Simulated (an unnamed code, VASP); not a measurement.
# Two plane-wave programs on Pb2F5

```
F Pb
1.0
     4.24274    0.00000    0.00000
     0.00000    4.24274    0.00000
     0.00000    0.00000   27.00029
F Pb
10 4
Direct
  0.50000 0.00000 0.27777
  0.00000 0.50000 0.27777
  0.00000 0.50000 0.38889
  0.50000 0.00000 0.38889
  0.50000 0.00000 0.50000
  0.00000 0.50000 0.50000
  0.00000 0.50000 0.61111
  0.50000 0.00000 0.61111
  0.50000 0.00000 0.72223
  0.00000 0.50000 0.72223
  0.50000 0.50000 0.33333
  0.00000 0.00000 0.44444
  0.50000 0.50000 0.55556
  0.00000 0.00000 0.66667
```

Alike in both runs: task single point; functional PBE; k mesh 6 × 6 × 1; occupations gaussian, width 0.05 eV; no spin polarisation.

|  | VASP | unnamed code |
| --- | --- | --- |
| version | VASP 6.6.1 | unnamed code |
| potentials or method | VASP PAW PBE potentials, release 64 (F, Pb_d) | scalar-relativistic, plane waves, PAW |
| plane-wave cutoff (eV) | 520 | 420 |
| valence electrons in the cell | 126 | 126 |

|  | VASP | unnamed code | unnamed code less VASP |
| --- | --- | --- | --- |
| gap on the k mesh at the Fermi level (eV) | none | none | - |
| rms of the force components (eV/Å) | 0.772 | 0.778 | +0.0066 |

A gap of «none» marks a metal or a gap that the smearing closes. The unnamed code's warnings: xc potential rough in thin density.

Spin-orbit coupling is off throughout.

Cost of the runs:

|  | VASP | unnamed code |
| --- | --- | --- |
| wall time | not given | 31 s |
| run on | 1 core | 2 threads |
| processor | AMD EPYC 9R14 (Zen 4) | Arm Neoverse V1 |
| launch command | `mpirun -np 1 vasp_std > vasp.out` | `dft run input.yaml --threads 2 --pin off --max-ram 5632MiB --backend cpu --events-out ev --progress --plain --runs-dir out` |

Each time is that of a single run on a host shared with other jobs, which can slow it. A time includes anything else that the run computed. The unnamed code was a development build.
